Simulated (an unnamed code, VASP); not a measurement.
Mn in VASP and in the unnamed code

File POSCAR:

```
Mn
1.0
    0.0000000000      2.8738340347      2.8738340347
    2.8738340347      0.0000000000      2.8738340347
    2.8738340347      2.8738340347      0.0000000000
Mn
2
Direct
    0.1250000000      0.1250000000      0.1250000000
    0.8750000000      0.8750000000      0.8750000000
```

Contents of INCAR.step1:

```
SYSTEM = Mn
PREC = Accurate
ENCUT = 520
ISMEAR = -1
SIGMA = 0.05
LREAL = .False.
LASPH = .True.
NELM = 150
ISPIN = 2
MAGMOM = 3.544 -3.544
LMAXMIX = 4
NBANDS = 24
GGA = PE
ALGO = Normal
EDIFF = 1E-4
LWAVE = .True.
LCHARG = .False.
```

Contents of INCAR.step2:

```
SYSTEM = Mn
PREC = Accurate
ENCUT = 520
EDIFF = 1E-6
ISMEAR = -1
SIGMA = 0.05
LREAL = .False.
LASPH = .True.
NELM = 150
ALGO = Normal
ISIF = 2
LWAVE = .False.
LCHARG = .False.
ISPIN = 2
MAGMOM = 3.544 -3.544
LORBIT = 11
LMAXMIX = 4
METAGGA = R2SCAN
LMIXTAU = .True.
NBANDS = 24
ISTART = 1
```

KPOINTS

```
regular mesh
0
Gamma
  11 11 11
  0 0 0
```

Input for the unnamed code:

```yaml
crystal:
  lattice:
    - [0.0, 2.8738340347, 2.8738340347]
    - [2.8738340347, 0.0, 2.8738340347]
    - [2.8738340347, 2.8738340347, 0.0]
  atoms:
    - { symbol: Mn, position: [0.125, 0.125, 0.125], spin: 3.544 }
    - { symbol: Mn, position: [0.875, 0.875, 0.875], spin: -3.544 }
hamiltonian:
  xc: r2scan
  pseudopotentials:
    kind: paw
    paw:
      Mn: "pseudopotentials/Mn.paw"
basis:
  ecutwfc: 500
  fft_grid_basis: typed
kpoints:
  mp_grid: { grid: [11, 11, 11], shift: [0, 0, 0] }
magnetization:
  spin_polarized: true
scf:
  occupations: { method: fermi_dirac, width: 0.05 }
  lower_state_search: "off"
output:
  stress: true
  write_density: true
  write_potential: true
  elf: true
  volumetric_format: npy
```

Alike in both runs: task single point; functional r2SCAN; k mesh 11 × 11 × 11; occupations fermi-dirac, width 0.05 eV; collinear spin.

```csv
,VASP,unnamed code
version,VASP 6.6.1,unnamed code
potentials or method,"VASP PAW PBE potentials, release 64 (Mn_pv)","plane waves (500 eV) with PAW, scalar-relativistic"
plane-wave cutoff (eV),520,500
valence electrons in the cell,26,30
```

|  | VASP | unnamed code | unnamed code less VASP |
| --- | --- | --- | --- |
| pressure (GPa) | -2.2 | -2.3 | -0.12 |
| net moment per atom (μB) | 0.00 | 0.00 | 0.000 |
| size of the moment on the site where the two differ most (μB) | 3.94 | 3.82 | -0.116 |

VASP's potentials were made for PBE, not for r2SCAN. Site moments also hang on the region over which each program counts them. VASP's potentials hold 26 valence electrons a cell and the unnamed code's 30, so a difference there can come from the potentials and not from the codes. The unnamed code's warnings: stability check not made.

Run times:

|  | VASP | unnamed code |
| --- | --- | --- |
| wall time | not given | 77 s |
| run on | 1 core | 1 thread |
| processor | Intel Xeon Platinum 8375C (Ice Lake) | Intel Xeon Platinum 8259CL (Skylake/Cascade Lake) |
| launch command | `mpirun -np 1 vasp_std > vasp.out` | `dft run input.yaml --threads 1 --pin off --max-ram 3584MiB --backend cpu --events-out ev --progress --plain --runs-dir out` |

Each run was timed once on a shared host, so it is rough. A run may also have computed things that aren't shown. The unnamed code was a development build. These times show the scale of the cost.
